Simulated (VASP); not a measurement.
# B3Pd: single point with PBE

Crystal: B3Pd.

```
B Pd
1.0
     2.88995    0.00000    0.00000
    -1.44497    2.50277    0.00000
     0.00000    0.00000    4.68291
B Pd
3 1
Direct
  0.00000 0.00000 0.50000
  0.33333 0.66667 0.63473
  0.66667 0.33333 0.36527
  0.00000 0.00000 0.00000
```

The cell was generated, and may not be a known phase.

| Item | Value |
| --- | --- |
| Program | VASP 6.6.1 |
| Task | single point |
| Functional | PBE |
| Potentials or basis | VASP PAW PBE potentials, release 64 (B, Pd) |
| Cutoff | 500 eV |
| k mesh | 6 × 6 × 4 |
| Occupations | gaussian, width 0.1 eV |
| Spin | collinear spin |
| Starting moments | [0.0, 0.0, 0.0, 1.0] μB |

| Quantity | Value |
| --- | --- |
| Pressure | 0.6 GPa |
| Largest force | 0.129 eV/Å |
| Net moment | 0.00 μB per cell |
| Valence electrons inside the program's atomic spheres | B 2.11, 1.79 (each value once); Pd 9.67 |

Forces in eV/Å, atoms in the order of the input:
```
B    0.000  0.000  0.000
B    0.000  0.000 -0.129
B    0.000  0.000  0.129
Pd   0.000  0.000  0.000
```

Stress tensor (GPa, compression positive):
```
0.80 0.00 0.00
0.00 0.80 0.00
0.00 0.00 0.34
```

Levels at points of the mesh, in eV from the Fermi level:
Spin up:
```tsv
k point	band 5	band 6	band 7	band 8	band 9	band 10	band 11	band 12	band 13	band 14
(0.00, 0.00, 0.00)	-3.81	-3.43	-2.84	-2.84	-0.70	-0.70	1.61	1.61	6.02	9.21
(0.50, 0.00, 0.00)	-4.97	-4.37	-3.56	-2.31	-1.42	-0.93	2.42	2.92	5.88	6.30
(0.00, 0.00, 0.50)	-3.84	-3.19	-3.19	-1.19	0.39	0.39	0.97	0.97	5.04	8.95
(0.50, 0.00, 0.50)	-5.41	-4.36	-4.30	-1.85	-1.41	0.21	2.58	4.08	5.52	6.83
```
Spin down:
```tsv
k point	band 7	band 8	band 9	band 10	band 11	band 12
(0.00, 0.00, 0.00)	-2.84	-2.84	-0.70	-0.70	1.61	1.61
(0.50, 0.00, 0.00)	-3.56	-2.31	-1.42	-0.93	2.42	2.92
(0.00, 0.00, 0.50)	-3.19	-1.19	0.39	0.39	0.97	0.97
(0.50, 0.00, 0.50)	-4.30	-1.85	-1.41	0.21	2.58	4.08
```

Run time: 30 s on 1 thread of Intel(R) Xeon(R) Processor (Emerald Rapids) (shared host), peak memory 0.18 GiB.

Caveat: the k points lie up to 0.42 Å⁻¹ apart.
